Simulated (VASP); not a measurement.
# Pt (Fm-3m) in VASP: further runs

Aim: see how the results for Pt move with the level of theory and the settings. Levels: r2SCAN, revPBE+D3(BJ), PBE+D3(BJ), RPBE. Tasks: single point.

Program: VASP 6.6.1. These are calculated values, not measurements. Logs are shortened: lines on timing, memory, paths and dates and some standing lists are left out, and cuts for length are marked.

## (1) The cell of the first run

It takes space group Fm-3m (No. 225, cubic). The conventional cell has a = 3.940 Å, b = 3.940 Å, c = 3.940 Å, α = 90.00°, β = 90.00°, γ = 90.00°. Within 3.7 Å of Pt (site symmetry m-3m) lie 12 Pt at 2.79 Å.

## (2) Single point, r2SCAN

POSCAR

```
Pt
1.0
    0.0000000000      1.9702223016      1.9702223016
    1.9702223016      0.0000000000      1.9702223016
    1.9702223016      1.9702223016      0.0000000000
Pt
1
Direct
    0.0000000000      0.0000000000      0.0000000000
```

INCAR.step1

```
PREC = Accurate
ENCUT = 550
ISMEAR = 1
SIGMA = 0.1
LREAL = False
LASPH = True
NELM = 120
NBANDS = 11
GGA = PE
ALGO = Normal
EDIFF = 1E-5
LWAVE = True
LCHARG = False
GGA_COMPAT = False
```

INCAR.step2

```
PREC = Accurate
ENCUT = 550
EDIFF = 1E-6
ISMEAR = 1
SIGMA = 0.1
LREAL = False
LASPH = True
NELM = 120
ALGO = Normal
ISIF = 2
LWAVE = False
LCHARG = True
METAGGA = R2SCAN
LMIXTAU = True
LELF = True
LVHAR = True
NBANDS = 11
ISTART = 1
GGA_COMPAT = False
```

KPOINTS

```
Automatic mesh
0
Gamma
  12 12 12
```

Potentials or basis: VASP PAW PBE potentials, release 64 (Pt).

The run is started by

```
cat potpaw_PBE.64/Pt/POTCAR > POTCAR
cp INCAR.step1 INCAR
mpirun -np 1 vasp_std > vasp.out
cp INCAR.step2 INCAR
mpirun -np 1 vasp_std > vasp.out
```

OUTCAR:

```text
PREC = Accurate
   ENCUT = 550
   EDIFF = 1E-6
   ISMEAR = 1
   LREAL = False
   LASPH = True
   NELM = 120
   ISIF = 2
   METAGGA = R2SCAN
   ISTART = 1

 ion  position               nearest neighbor table
   1  0.000  0.000  0.000-

  LATTYP: Found a face centered cubic cell.
 ALAT       =     3.9404446032

  Lattice vectors:

 A1 = (   0.0000000000,   1.9702223016,   1.9702223016)
 A2 = (   1.9702223016,   0.0000000000,   1.9702223016)
 A3 = (   1.9702223016,   1.9702223016,   0.0000000000)

Analysis of symmetry for initial positions (statically):
=====================================================================
 Subroutine PRICEL returns:
 Original cell was already a primitive cell.

 Routine SETGRP: Setting up the symmetry group for a
 face centered cubic supercell.

 Subroutine GETGRP returns: Found 48 space group operations
 (whereof 48 operations were pure point group operations)
 out of a pool of 48 trial point group operations.

The static configuration has the point symmetry O_h .

Analysis of symmetry for dynamics (positions and initial velocities):
=====================================================================
 Subroutine PRICEL returns:
 Original cell was already a primitive cell.

 Routine SETGRP: Setting up the symmetry group for a
 face centered cubic supercell.

 Subroutine GETGRP returns: Found 48 space group operations
 (whereof 48 operations were pure point group operations)
 out of a pool of 48 trial point group operations.

The dynamic configuration has the point symmetry O_h .

 Subroutine INISYM returns: Found 48 space group operations
 (whereof 48 operations are pure point group operations),
 and found     1 'primitive' translations

----------------------------------------------------------------------------------------

                                     Primitive cell

  volume of cell :      15.2959

  direct lattice vectors                    reciprocal lattice vectors
     0.000000000  1.970222302  1.970222302    -0.253778469  0.253778469  0.253778469
     1.970222302  0.000000000  1.970222302     0.253778469 -0.253778469  0.253778469
     1.970222302  1.970222302  0.000000000     0.253778469  0.253778469 -0.253778469

  length of vectors
     2.786315100  2.786315100  2.786315100     0.439557203  0.439557203  0.439557203

  position of ions in fractional coordinates (direct lattice)
     0.000000000  0.000000000  0.000000000

  ion indices of the primitive-cell ions
   primitive index   ion index
                 1           1

----------------------------------------------------------------------------------------

 KPOINTS: Automatic mesh

Automatic generation of k-mesh.
 Grid dimensions read from file:
 generate k-points for:   12   12   12

 Generating k-lattice:

  Cartesian coordinates                     Fractional coordinates (reciprocal lattice)
    -0.021148206  0.021148206  0.021148206     0.083333333  0.000000000  0.000000000
     0.021148206 -0.021148206  0.021148206     0.000000000  0.083333333  0.000000000
     0.021148206  0.021148206 -0.021148206     0.000000000  0.000000000  0.083333333

  Length of vectors
     0.036629767  0.036629767  0.036629767

  Shift w.r.t. Gamma in fractional coordinates (k-lattice)
     0.000000000  0.000000000  0.000000000

 Subroutine IBZKPT returns following result:
 ===========================================

 Found     72 irreducible k-points:

 Following reciprocal coordinates:
            Coordinates               Weight
  0.000000  0.000000  0.000000      1.000000
  0.083333  0.000000  0.000000      8.000000
  0.166667  0.000000  0.000000      8.000000
  0.250000  0.000000  0.000000      8.000000
  0.333333  0.000000  0.000000      8.000000
  0.416667  0.000000  0.000000      8.000000
[... 16 lines left out ...]
  0.500000  0.166667  0.000000     24.000000
 -0.416667  0.166667  0.000000     24.000000
 [... further k-points ...]
   k-points           NKPTS =     72   k-points in BZ     NKDIM =     72   number of bands    NBANDS=     11
   number of dos      NEDOS =    301   number of ions     NIONS =      1
   total plane-waves  NPLWV =  13824
   dimension x,y,z NGX =    24 NGY =   24 NGZ =   24
   dimension x,y,z NGXF=    48 NGYF=   48 NGZF=   48
   ions per type =               1
   NGX,Y,Z   is equivalent  to a cutoff of  14.32, 14.32, 14.32 a.u.
   NGXF,Y,Z  is equivalent  to a cutoff of  28.64, 28.64, 28.64 a.u.
 SYSTEM =  unknown system
   PREC   = accura    normal or accurate (medium, high low for compatibility)
   ISTART =      1    job   : 0-new  1-cont  2-samecut
   ICHARG =      0    charge: 1-file 2-atom 10-const
   ISPIN  =      1    spin polarized calculation?
   LNONCOLLINEAR =      F non collinear calculations
   LSORBIT =      F    spin-orbit coupling
   LASPH  =      T    aspherical Exc in radial PAW
   ENCUT  =  550.0 eV  40.42 Ry    6.36 a.u.   5.33  5.33  5.33*2*pi/ulx,y,z
   NELM   =    120;   NELMIN=  2; NELMDL=  0     # of ELM steps
   EDIFF  = 0.1E-05   stopping-criterion for ELM
   LREAL  =      F    real-space projection
   EDIFFG = 0.1E-04   stopping-criterion for IOM
   NSW    =      0    number of steps for IOM
   IBRION =     -1    ionic relax: 0-MD 1-quasi-New 2-CG
   NFREE  =      0    steps in history (QN), initial steepest desc. (CG)
   ISIF   =      2    stress and relaxation
   ISYM   =      2    0-nonsym 1-usesym 2-fastsym
   POTIM  = 0.5000    time-step for ionic-motion
   TEBEG  =    0.0;   TEEND  =   0.0 temperature during run
   PSTRESS=    0.0 pullay stress
   NELECT =      10.0000    total number of electrons
   NUPDOWN=      -1.0000    fix difference up-down
   EMIN   =  10.00;   EMAX   =-10.00  energy-range for DOS
   EFERMI =   0.00;   METHOD = LEGACY
   ISMEAR =     1;   SIGMA  =   0.10  broadening in eV -4-tet -1-fermi 0-gaus
   EFERMI_NEDOS =   21; number of points for ismear=-14 and -15
   IALGO  =     38    algorithm
   IMIX   =      4    mixing-type and parameters
     AMIX     =   0.40;   BMIX     =  1.00
     AMIX_MAG =   1.60;   BMIX_MAG =  1.00
  volume/ion in A,a.u.               =      15.30       103.22
  Fermi-wavevector in a.u.,A,eV,Ry     =   1.420854  2.685026 27.467815  2.018827
  Thomas-Fermi vector in A             =   2.541726
   LORBIT       =      0    0 simple, 1 ext, 2 COOP (PROOUT), +10 PAW based schemes
   METAGGA = R2SCAN    functional components
   LHFCALC =     F    Hartree Fock is set to
   AEXX    =    0.0000 exact exchange contribution
   IVDW    =     0    specifies the selected vdW correction
   LEPSILON=     F    determine dielectric tensor
   LRPA    =     F    only Hartree local field effects (RPA)
 non-spin polarized calculation
 Methfessel and Paxton  Order N= 1 SIGMA  =   0.10
  energy-cutoff  :      550.00
  volume of cell :       15.30
 maximum number of plane-waves:       464
 NGX is ok and might be reduce to    24

 number of electron      10.0000001 magnetization

 Free energy of the ion-electron system (eV)
  ---------------------------------------------------
  ext. energy  EPLUGINS =         0.00000000
  ---------------------------------------------------
  free energy    TOTEN  =       -51.50363482 eV

  energy without entropy =      -51.50171722  energy(sigma->0) =      -51.50299562

 E-fermi :  10.7664     XC(G=0): -14.5303

 val. band max:       10.7590542877   @ k =   0.4167   0.2500   0.0000
 cond. band min:      10.7694584161   @ k =  -0.4167   0.3333   0.0833
 fundamental gap:      0.0104041284
 Fermi energy:        10.7663821906

 k-point     1 :       0.0000    0.0000    0.0000
  band No.  band energies     occupation
      1       0.4159      2.00000
      2       6.9272      2.00000
      3       6.9272      2.00000
      4       6.9272      2.00000
      5       9.0424      2.00000
      6       9.0424      2.00000
      7      26.2653      0.00000
      8      31.3536      0.00000
      9      31.3536      0.00000
     10      31.3536      0.00000
     11      37.1688      0.00000

 k-point     2 :       0.0833    0.0000    0.0000
  band No.  band energies     occupation
      1       0.7012      2.00000
      2       6.8060      2.00000
      3       7.0371      2.00000
      4       7.0371      2.00000
      5       8.9857      2.00000
      6       8.9857      2.00000
      7      26.6917      0.00000
      8      30.0146      0.00000
      9      31.7807      0.00000
     10      31.7807      0.00000
     11      38.4632      0.00000

 k-point     3 :       0.1667    0.0000    0.0000
  band No.  band energies     occupation
      1       1.4913      2.00000
      2       6.5668      2.00000
      3       7.2569      2.00000
      4       7.2569      2.00000
      5       8.9467      2.00000
      6       8.9467      2.00000
      7      27.4649      0.00000
      8      27.7598      0.00000
      9      32.9614      0.00000
     10      32.9614      0.00000
     11      36.7449      0.00000

 k-point     4 :       0.2500    0.0000    0.0000
  band No.  band energies     occupation
      1       2.5083      2.00000
      2       6.5988      2.00000
      3       7.2904      2.00000
      4       7.2904      2.00000
      5       9.2506      2.00000
      6       9.2506      2.00000
      7      24.7412      0.00000
      8      27.9969      0.00000
      9      34.3107      0.00000
     10      34.3107      0.00000
     11      35.3928      0.00000
[... 239 lines left out ...]
 k-point    22 :       0.4167    0.1667    0.0000
  band No.  band energies     occupation
      1       4.0359      2.00000
      2       6.2747      2.00000
      3       6.7962      2.00000
      4       7.8148      2.00000
      5      10.7057      1.84604
      6      11.3502     -0.00000
      7      20.6271      0.00000
      8      27.6007      0.00000
      9      28.8260      0.00000
     10      30.7123      0.00000
     11      38.5939      0.00000

 k-point    23 :       0.5000    0.1667    0.0000
  band No.  band energies     occupation
      1       4.1058      2.00000
      2       6.2591      2.00000
      3       7.5760      2.00000
      4       7.6165      2.00000
      5      10.8425      0.04129
      6      13.3729      0.00000
      7      17.5018      0.00000
      8      26.7793      0.00000
      9      28.9254      0.00000
     10      29.3623      0.00000
     11      39.2192      0.00000

 k-point    24 :      -0.4167    0.1667    0.0000
  band No.  band energies     occupation
      1       4.1627      2.00000
      2       6.2712      2.00000
      3       7.5229      2.00000
      4       7.9027      2.00000
      5      10.4479      2.00006
      6      13.9617      0.00000
      7      17.0263      0.00000
      8      26.3000      0.00000
      9      28.5173      0.00000
     10      30.0824      0.00000
     11      38.7567      0.00000

 [... further k-points ...]

------------------------ aborting loop because EDIFF is reached ----------------------------------------

  FORCE on cell =-STRESS in cart. coord.  units (eV):
  Direction    XX          YY          ZZ          XY          YZ          ZX
  --------------------------------------------------------------------------------------
  -------------------------------------------------------------------------------------
  Total        0.0734259      0.0734259      0.0734259     -0.0000000     -0.0000000     -0.0000000
  in kB        7.6910200      7.6910200      7.6910200     -0.0000000     -0.0000000     -0.0000000
  external PRESSURE =       7.6910200 kB  Pullay stress =       0.0000000 kB

 VOLUME and BASIS-vectors are now :
 -----------------------------------------------------------------------------
  energy-cutoff  :      550.00
  volume of cell :       15.30
      direct lattice vectors                 reciprocal lattice vectors
     0.000000000  1.970222302  1.970222302    -0.253778469  0.253778469  0.253778469
     1.970222302  0.000000000  1.970222302     0.253778469 -0.253778469  0.253778469
     1.970222302  1.970222302  0.000000000     0.253778469  0.253778469 -0.253778469

 POSITION                                       TOTAL-FORCE (eV/Angst)
 -----------------------------------------------------------------------------------
      0.00000      0.00000      0.00000         0.000000      0.000000      0.000000
 -----------------------------------------------------------------------------------
    total drift:                               -0.000000      0.000000     -0.000000

  FREE ENERGIE OF THE ION-ELECTRON SYSTEM (eV)
  ---------------------------------------------------
  free  energy   TOTEN  =       -51.5036348192 eV

  energy  without entropy=      -51.5017172247  energy(sigma->0) =      -51.50299562
```

It took 54 s on 1 thread of Intel Xeon 8481C, shared host; peak memory 0.15 GiB.

What came out:

```
Free energy            : -51.5036 eV
Pressure               : 0.8 GPa
Band gap on the k mesh : zero (bands 5 and 6 overlap by 2.32 eV)
```

Caveat: the PAW data sets were made with another functional, which shifts forces and pressure a little; spin-orbit coupling is left out, which moves the levels of the heavy elements.

## (3) Single point, revPBE+D3(BJ)

This run uses another cell than the first one, of 14.91 Å³/atom.

INCAR

```
SYSTEM = Pt
PREC = Accurate
ENCUT = 500
EDIFF = 1E-6
ISMEAR = 1
SIGMA = 0.1
LREAL = .False.
LASPH = .True.
NELM = 120
ALGO = Normal
ISIF = 2
LWAVE = .False.
LCHARG = .False.
GGA = RE
IVDW = 12
NBANDS = 11
GGA_COMPAT = .False.
```

KPOINTS

```
Automatic mesh
0
Gamma
  12 12 12
  0 0 0
```

POSCAR

```
Pt
1.0
    0.0000000000      1.9534819386      1.9534819386
    1.9534819386      0.0000000000      1.9534819386
    1.9534819386      1.9534819386      0.0000000000
Pt
1
Direct
    0.0000000000      0.0000000000      0.0000000000
```

Potentials or basis: VASP PAW PBE potentials, release 64 (Pt).

The run is started by

```
cat potpaw_PBE.64/Pt/POTCAR > POTCAR
mpirun -np 1 vasp_std > vasp.out
```

Run time: 7.9 s. Hardware: 1 thread of Intel Xeon 8481C, shared host; peak memory 0.14 GiB.

The run converged. Its results:

| Item | Value |
| --- | --- |
| Free energy | -7.0250 eV |
| Pressure | -0.5 GPa |
| Band gap on the k mesh | zero (bands 5 and 6 overlap by 2.28 eV) |
| Dispersion energy per atom | -1.488 eV |

Levels at points of the mesh, in eV from the Fermi level:
```csv
k point,band 3,band 4,band 5,band 6,band 7,band 8
"(0.00, 0.00, 0.00)",-3.87,-3.87,-1.68,-1.68,14.56,19.61
"(0.50, 0.00, 0.00)",-3.94,-0.53,0.03,0.03,5.94,14.14
"(0.50, 0.50, 0.00)",-0.01,0.49,0.49,1.75,9.02,11.43
```

Caveat: the dispersion term is far too large for a dense solid, which distorts pressure and volume; the PAW data sets were made with another functional, which shifts forces and pressure a little; spin-orbit coupling is left out, which moves the levels of the heavy elements.

(Continued in part 2 of 2.)
